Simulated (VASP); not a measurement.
# Ni (Im-3m) in VASP: a series of runs

The runs below take Ni through single point, with PBEsol.

All numbers are computed with VASP 6.6.1; they aren't measurements. Logs are shortened: lines on timing, memory, paths and dates and some standing lists are left out, and cuts for length are marked.

## (1) The cell of the first run

The structure is cubic, space group Im-3m (No. 229). The conventional cell has a = 2.727 Å, b = 2.727 Å, c = 2.727 Å, α = 90.00°, β = 90.00°, γ = 90.00°. Within 3.1 Å of Ni (site symmetry m-3m) lie 14 Ni at 2.36 to 2.73 Å.

This isn't the form of Ni at room conditions, which is fcc.

## (2) Single point, PBEsol, collinear spin, ferromagnetic start (10.14 Å³/atom)

Contents of INCAR:

```
SYSTEM = Ni
PREC = Accurate ; ENCUT = 520
EDIFF = 1E-6 ; ISMEAR = 0
SIGMA = 0.1 ; LREAL = .FALSE.
LASPH = .TRUE. ; NELM = 150
ALGO = Normal ; ISIF = 2
LWAVE = .FALSE. ; LCHARG = .FALSE.
ISPIN = 2 ; MAGMOM = 0.6
LORBIT = 11 ; LMAXMIX = 4
GGA = PS ; NBANDS = 15
```

Contents of KPOINTS:

```
Automatic mesh
0
G
  22 22 22
  0 0 0
```

Contents of POSCAR:

```
Ni
1.0
   -1.3636223064      1.3636223064      1.3636223064
    1.3636223064     -1.3636223064      1.3636223064
    1.3636223064      1.3636223064     -1.3636223064
Ni
1
Direct
    0.0000000000      0.0000000000      0.0000000000
```

Potentials or basis: VASP PAW PBE potentials, release 64 (Ni).

Run with:

```sh
cat potpaw_PBE.64/Ni/POTCAR > POTCAR
mpirun -np 1 vasp_std > vasp.out
```

OUTCAR:

```text
SYSTEM = Ni
   PREC = Accurate
   ENCUT = 520
   EDIFF = 1E-6
   ISMEAR = 0
   LREAL = .FALSE.
   LASPH = .TRUE.
   NELM = 150
   ISIF = 2
   ISPIN = 2
   LORBIT = 11
   GGA = PS

 ion  position               nearest neighbor table
   1  0.000  0.000  0.000-

  LATTYP: Found a body centered cubic cell.
 ALAT       =     2.7272446128

  Lattice vectors:

 A1 = (  -1.3636223064,   1.3636223064,   1.3636223064)
 A2 = (   1.3636223064,  -1.3636223064,   1.3636223064)
 A3 = (   1.3636223064,   1.3636223064,  -1.3636223064)

Analysis of symmetry for initial positions (statically):
=====================================================================
 Subroutine PRICEL returns:
 Original cell was already a primitive cell.

 Routine SETGRP: Setting up the symmetry group for a
 body centered cubic supercell.

 Subroutine GETGRP returns: Found 48 space group operations
 (whereof 48 operations were pure point group operations)
 out of a pool of 48 trial point group operations.

The static configuration has the point symmetry O_h .

Analysis of symmetry for dynamics (positions and initial velocities):
=====================================================================
 Subroutine PRICEL returns:
 Original cell was already a primitive cell.

 Routine SETGRP: Setting up the symmetry group for a
 body centered cubic supercell.

 Subroutine GETGRP returns: Found 48 space group operations
 (whereof 48 operations were pure point group operations)
 out of a pool of 48 trial point group operations.

The dynamic configuration has the point symmetry O_h .

Analysis of structural, dynamic, and magnetic symmetry:
=====================================================================
 Subroutine PRICEL returns:
 Original cell was already a primitive cell.

 Routine SETGRP: Setting up the symmetry group for a
 body centered cubic supercell.

 Subroutine GETGRP returns: Found 48 space group operations
 (whereof 48 operations were pure point group operations)
 out of a pool of 48 trial point group operations.

The overall configuration has the point symmetry O_h .

 Subroutine INISYM returns: Found 48 space group operations
 (whereof 48 operations are pure point group operations),
 and found     1 'primitive' translations

----------------------------------------------------------------------------------------

                                     Primitive cell

  volume of cell :      10.1424

  direct lattice vectors                    reciprocal lattice vectors
    -1.363622306  1.363622306  1.363622306     0.000000000  0.366670447  0.366670447
     1.363622306 -1.363622306  1.363622306     0.366670447  0.000000000  0.366670447
     1.363622306  1.363622306 -1.363622306     0.366670447  0.366670447  0.000000000

  length of vectors
     2.361863117  2.361863117  2.361863117     0.518550318  0.518550318  0.518550318

  position of ions in fractional coordinates (direct lattice)
     0.000000000  0.000000000  0.000000000

  ion indices of the primitive-cell ions
   primitive index   ion index
                 1           1

----------------------------------------------------------------------------------------

 KPOINTS: Automatic mesh

Automatic generation of k-mesh.
 Grid dimensions read from file:
 generate k-points for:   22   22   22

 Generating k-lattice:

  Cartesian coordinates                     Fractional coordinates (reciprocal lattice)
     0.000000000  0.016666838  0.016666838     0.045454545  0.000000000  0.000000000
     0.016666838  0.000000000  0.016666838     0.000000000  0.045454545  0.000000000
     0.016666838  0.016666838  0.000000000     0.000000000  0.000000000  0.045454545

  Length of vectors
     0.023570469  0.023570469  0.023570469

  Shift w.r.t. Gamma in fractional coordinates (k-lattice)
     0.000000000  0.000000000  0.000000000

 Subroutine IBZKPT returns following result:
 ===========================================

 Found    328 irreducible k-points:

 Following reciprocal coordinates:
            Coordinates               Weight
  0.000000  0.000000  0.000000      1.000000
  0.045455  0.000000  0.000000     12.000000
  0.090909  0.000000  0.000000     12.000000
  0.136364  0.000000  0.000000     12.000000
  0.181818  0.000000  0.000000     12.000000
  0.227273  0.000000  0.000000     12.000000
[... 16 lines left out ...]
  0.090909  0.090909  0.000000     24.000000
  0.136364  0.090909  0.000000     48.000000
 [... further k-points ...]
   k-points           NKPTS =    328   k-points in BZ     NKDIM =    328   number of bands    NBANDS=     15
   number of dos      NEDOS =    301   number of ions     NIONS =      1
   total plane-waves  NPLWV =   5832
   dimension x,y,z NGX =    18 NGY =   18 NGZ =   18
   dimension x,y,z NGXF=    36 NGYF=   36 NGZF=   36
   ions per type =               1
   NGX,Y,Z   is equivalent  to a cutoff of  12.67, 12.67, 12.67 a.u.
   NGXF,Y,Z  is equivalent  to a cutoff of  25.34, 25.34, 25.34 a.u.
 SYSTEM =  Ni
   PREC   = accura    normal or accurate (medium, high low for compatibility)
   ISTART =      0    job   : 0-new  1-cont  2-samecut
   ICHARG =      2    charge: 1-file 2-atom 10-const
   ISPIN  =      2    spin polarized calculation?
   LNONCOLLINEAR =      F non collinear calculations
   LSORBIT =      F    spin-orbit coupling
   LASPH  =      T    aspherical Exc in radial PAW
   ENCUT  =  520.0 eV  38.22 Ry    6.18 a.u.   4.39  4.39  4.39*2*pi/ulx,y,z
   NELM   =    150;   NELMIN=  2; NELMDL= -5     # of ELM steps
   EDIFF  = 0.1E-05   stopping-criterion for ELM
   LREAL  =      F    real-space projection
   EDIFFG = 0.1E-04   stopping-criterion for IOM
   NSW    =      0    number of steps for IOM
   IBRION =     -1    ionic relax: 0-MD 1-quasi-New 2-CG
   NFREE  =      0    steps in history (QN), initial steepest desc. (CG)
   ISIF   =      2    stress and relaxation
   ISYM   =      2    0-nonsym 1-usesym 2-fastsym
   POTIM  = 0.5000    time-step for ionic-motion
   TEBEG  =    0.0;   TEEND  =   0.0 temperature during run
   PSTRESS=    0.0 pullay stress
   NELECT =      10.0000    total number of electrons
   NUPDOWN=      -1.0000    fix difference up-down
   EMIN   =  10.00;   EMAX   =-10.00  energy-range for DOS
   EFERMI =   0.00;   METHOD = LEGACY
   ISMEAR =     0;   SIGMA  =   0.10  broadening in eV -4-tet -1-fermi 0-gaus
   EFERMI_NEDOS =   21; number of points for ismear=-14 and -15
   IALGO  =     38    algorithm
   IMIX   =      4    mixing-type and parameters
     AMIX     =   0.40;   BMIX     =  1.00
     AMIX_MAG =   1.60;   BMIX_MAG =  1.00
  volume/ion in A,a.u.               =      10.14        68.44
  Fermi-wavevector in a.u.,A,eV,Ry     =   1.629399  3.079117 36.122660  2.654941
  Thomas-Fermi vector in A             =   2.721871
   LORBIT       =     11    0 simple, 1 ext, 2 COOP (PROOUT), +10 PAW based schemes
   GGA     = PS    functional components
   LHFCALC =     F    Hartree Fock is set to
   AEXX    =    0.0000 exact exchange contribution
   IVDW    =     0    specifies the selected vdW correction
   LEPSILON=     F    determine dielectric tensor
   LRPA    =     F    only Hartree local field effects (RPA)
 spin polarized calculation
 Gauss-broadening in eV      SIGMA  =   0.10
  energy-cutoff  :      520.00
  volume of cell :       10.14
 maximum number of plane-waves:       281
 NGX is ok and might be reduce to    18

 number of electron      10.0000011 magnetization       0.4873106

 Free energy of the ion-electron system (eV)
  ---------------------------------------------------
  ext. energy  EPLUGINS =         0.00000000
  ---------------------------------------------------
  free energy    TOTEN  =        -6.03181123 eV

  energy without entropy =       -6.02475724  energy(sigma->0) =       -6.02828424

 E-fermi :  10.0599     XC(G=0): -13.8520

 val. band max:       10.0593222137   @ k =  -0.2727   0.4545   0.0909
 cond. band min:      10.0617708330   @ k =  -0.3636  -0.4091   0.1364
 fundamental gap:      0.0024486193
 Fermi energy:        10.0598695145

 spin component 1

 k-point     1 :       0.0000    0.0000    0.0000
  band No.  band energies     occupation
      1       0.6527      1.00000
      2       7.6432      1.00000
      3       7.6432      1.00000
      4       7.6432      1.00000
      5       9.1996      1.00000
      6       9.1996      1.00000
      7      37.2414      0.00000
      8      37.2414      0.00000
      9      37.2414      0.00000
     10      42.6282      0.00000
     11      42.6282      0.00000
     12      44.2992      0.00000
     13      44.2992      0.00000
     14      44.2992      0.00000
     15      44.7358      0.00000

 k-point     2 :       0.0455    0.0000    0.0000
  band No.  band energies     occupation
      1       0.7431      1.00000
      2       7.6211      1.00000
      3       7.6418      1.00000
      4       7.6865      1.00000
      5       9.1765      1.00000
      6       9.2013      1.00000
      7      36.5289      0.00000
      8      37.0952      0.00000
      9      37.1384      0.00000
     10      41.8958      0.00000
     11      42.4289      0.00000
     12      42.6196      0.00000
     13      43.3486      0.00000
     14      45.0144      0.00000
     15      45.4211      0.00000
[... 365 lines left out ...]
      3       7.5193      1.00000
      4       8.1702      1.00000
      5       8.9834      1.00000
      6       9.2416      1.00000
      7      32.2361      0.00000
      8      33.4338      0.00000
      9      37.4033      0.00000
     10      37.4529      0.00000
     11      40.8154      0.00000
     12      42.2673      0.00000
     13      45.7362      0.00000
     14      46.0266      0.00000
     15      50.6324      0.00000

 k-point    24 :       0.1364    0.0909    0.0000
  band No.  band energies     occupation
      1       2.2845      1.00000
      2       7.3375      1.00000
      3       7.4514      1.00000
      4       8.4593      1.00000
      5       8.9176      1.00000
      6       9.2727      1.00000
      7      30.2030      0.00000
      8      32.0482      0.00000
      9      35.9404      0.00000
     10      37.4033      0.00000
     11      40.9842      0.00000
     12      42.2529      0.00000
     13      46.8029      0.00000
     14      47.1971      0.00000
     15      51.7795      0.00000

 [... further k-points ...]

 spin component 2

 k-point     1 :       0.0000    0.0000    0.0000
  band No.  band energies     occupation
      1       0.6626      1.00000
      2       8.2185      1.00000
      3       8.2185      1.00000
      4       8.2185      1.00000
      5       9.6361      1.00000
      6       9.6361      1.00000
      7      37.1873      0.00000
      8      37.1873      0.00000
      9      37.1873      0.00000
     10      42.5963      0.00000
     11      42.5963      0.00000
     12      44.4594      0.00000
     13      44.4594      0.00000
     14      44.4594      0.00000
     15      44.8884      0.00000

 k-point     2 :       0.0455    0.0000    0.0000
  band No.  band energies     occupation
      1       0.7530      1.00000
      2       8.1952      1.00000
      3       8.2162      1.00000
      4       8.2630      1.00000
      5       9.6120      1.00000
      6       9.6379      1.00000
      7      36.4919      0.00000
      8      37.0439      0.00000
      9      37.0946      0.00000
     10      41.9093      0.00000
     11      42.5204      0.00000
     12      42.7789      0.00000
     13      43.3852      0.00000
     14      45.1580      0.00000
     15      45.5335      0.00000
[... 365 lines left out ...]
      3       8.0754      1.00000
      4       8.7580      1.00000
      5       9.4172      1.00000
      6       9.6817      1.00000
      7      32.2731      0.00000
      8      33.4819      0.00000
      9      37.4303      0.00000
     10      37.5355      0.00000
     11      40.8532      0.00000
     12      42.3630      0.00000
     13      45.8472      0.00000
     14      46.0342      0.00000
     15      50.7982      0.00000

 k-point    24 :       0.1364    0.0909    0.0000
  band No.  band energies     occupation
      1       2.3008      1.00000
      2       7.8897      1.00000
      3       7.9893      1.00000
      4       9.0527      1.00000
      5       9.3580      1.00000
      6       9.7148      1.00000
      7      30.2739      0.00000
      8      32.1091      0.00000
      9      36.0565      0.00000
     10      37.4026      0.00000
     11      41.0291      0.00000
     12      42.3353      0.00000
     13      46.9020      0.00000
     14      47.2146      0.00000
     15      51.9633      0.00000

 [... further k-points ...]

------------------------ aborting loop because EDIFF is reached ----------------------------------------

  FORCE on cell =-STRESS in cart. coord.  units (eV):
  Direction    XX          YY          ZZ          XY          YZ          ZX
  --------------------------------------------------------------------------------------
  -------------------------------------------------------------------------------------
  Total        0.4622337      0.4622337      0.4622337      0.0000000      0.0000000      0.0000000
  in kB       73.0179928     73.0179928     73.0179928      0.0000000      0.0000000      0.0000000
  external PRESSURE =      73.0179928 kB  Pullay stress =       0.0000000 kB

 VOLUME and BASIS-vectors are now :
 -----------------------------------------------------------------------------
  energy-cutoff  :      520.00
  volume of cell :       10.14
      direct lattice vectors                 reciprocal lattice vectors
    -1.363622306  1.363622306  1.363622306     0.000000000  0.366670447  0.366670447
     1.363622306 -1.363622306  1.363622306     0.366670447  0.000000000  0.366670447
     1.363622306  1.363622306 -1.363622306     0.366670447  0.366670447  0.000000000

 POSITION                                       TOTAL-FORCE (eV/Angst)
 -----------------------------------------------------------------------------------
      0.00000      0.00000      0.00000        -0.000000      0.000000     -0.000000
 -----------------------------------------------------------------------------------
    total drift:                                0.000000      0.000000      0.000000

  FREE ENERGIE OF THE ION-ELECTRON SYSTEM (eV)
  ---------------------------------------------------
  free  energy   TOTEN  =        -6.0318112291 eV

  energy  without entropy=       -6.0247572413  energy(sigma->0) =       -6.02828424

 total charge

# of ion       s       p       d       tot
------------------------------------------
    1        0.524   0.559   8.369   9.452

 magnetization (x)

# of ion       s       p       d       tot
------------------------------------------
    1       -0.004  -0.014   0.506   0.489
```

Run time: 39 s. Hardware: 1 thread of Intel Xeon 6975P-C (Granite Rapids), shared host; peak memory 0.18 GiB.

What came out:

```
Free energy                                           : -6.0318 eV
Pressure                                              : 7.3 GPa
Net moment                                            : 0.49 μB per cell
Site moments                                          : Ni +0.49 μB
Valence electrons inside the program's atomic spheres : Ni 9.45
```

Caveat: the cell stands under pressure; the PAW data sets were made with another functional, which shifts forces and pressure a little.

(Part 1 of 2 ends here.)
